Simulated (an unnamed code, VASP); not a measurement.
# Two plane-wave programs on TaBe

```
Ta Be
1.0
    -0.00108   -0.00514    2.75908
     6.95954    0.00173    0.00241
    -0.00179    5.59959   -0.00909
Ta Be
4 4
Direct
  0.99991 0.48204 0.00001
  0.00010 0.51795 0.50000
  0.00014 0.01795 0.99999
  0.99985 0.98205 0.49999
  0.49985 0.25001 0.29023
  0.50011 0.25000 0.70975
  0.50015 0.74999 0.20977
  0.49990 0.75000 0.79025
```

Change from the starting cell: caesium chloride type (Pm-3m, No. 221); cell x4, atoms moved at random (sigma 0.1 Å) and cell strained at random (1.5 %), then relaxed without symmetry.

Alike in both runs: functional PBE; k mesh 8 × 4 × 4; occupations gaussian, width 0.1 eV; no spin polarisation.

The unnamed code relaxed the structure, and its values are those at the end. VASP's run is a single point on that final structure, the one shown.

```csv
,VASP,unnamed code
version,VASP 6.6.1,unnamed code
potentials or method,"VASP PAW PBE potentials, release 64 (Ta_pv, Be)","scalar-relativistic, plane waves, PAW"
plane-wave cutoff (eV),520,420
valence electrons in the cell,52,60
```

The unnamed code gave:

| Property | Result |
| --- | --- |
| gap on the k mesh at the Fermi level (eV) | none |
| pressure (GPa) | 0.0 |

Which values does VASP return?

gap on the k mesh at the Fermi level (eV): none; pressure (GPa): 0.2.

A gap of «none» marks a metal or a gap that the smearing closes. With one functional, cell and mesh, what is left measures potentials, basis and numerics. VASP's potentials hold 52 valence electrons a cell and the unnamed code's 60, so a difference there can come from the potentials and not from the codes.

Neither program's run includes spin-orbit coupling.

Time and hardware:

- unnamed code: 5.1 min of wall time on 1 thread of an Arm Neoverse V2, started by `dft run input.yaml --threads 1 --pin off --max-ram 2560MiB --backend cpu --events-out ev --progress --plain --runs-dir out`.

Each run was timed once on a shared host, so it is rough. The unnamed code's time covers its whole relaxation, of 13 steps. The unnamed code was a development build. These times show the scale of the cost.
